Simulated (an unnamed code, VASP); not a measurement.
Two plane-wave programs on Ca3Se

```
Ca Se
1.0
     4.76601    0.00000    0.00000
     0.00000    4.76601    0.00000
     0.00000    0.00000    4.76601
Ca Se
3 1
Direct
  0.00000 0.50000 0.50000
  0.50000 0.00000 0.50000
  0.50000 0.50000 0.00000
  0.00000 0.00000 0.00000
```

Alike in both runs: task relaxation of cell and atoms; functional PBE; k mesh 10 × 10 × 10; occupations gaussian, width 0.1 eV; no spin polarisation.

|  | VASP | unnamed code |
| --- | --- | --- |
| version | VASP 6.6.1 | unnamed code |
| potentials or method | VASP PAW PBE potentials, release 64 (Ca_sv, Se), cutoff 600 eV | scalar-relativistic, plane waves, PAW |
| valence electrons in the cell | 36 | 46 |

VASP gave:

```
gap on the k mesh at the Fermi level, each at its own relaxed structure (eV) : none
relaxed volume (Å³/atom)                                                     : 32.15
relaxed cell length with the largest relative difference (Å)                 : 5.047
```

Problem. Estimate the unnamed code's values.

Solution. gap on the k mesh at the Fermi level, each at its own relaxed structure (eV): none; relaxed volume (Å³/atom): 32.05; relaxed cell length with the largest relative difference (Å): 5.043.

A gap of «none» marks a metal or a gap that the smearing closes. VASP's potentials hold 36 valence electrons a cell and the unnamed code's 46, so a difference there can come from the potentials and not from the codes.

Noted on VASP's run: the volume moved by over 15 %.

How long it took:

|  | VASP | unnamed code |
| --- | --- | --- |
| wall time | not given | 88 s |
| run on | 1 core | 1 thread |
| processor | Intel Xeon 8259CL | AMD EPYC 7R43 (Zen 3) |
| launch command | `mpirun -np 1 vasp_std > vasp.out` | `dft run input.yaml --threads 1 --pin off --max-ram 2560MiB --backend cpu --events-out ev --progress --plain --runs-dir out` |

Each time is that of a single run on a shared host, so it is rough. The unnamed code's time covers its whole relaxation, of 5 steps. The unnamed code was a development build. These times show the scale of the cost.
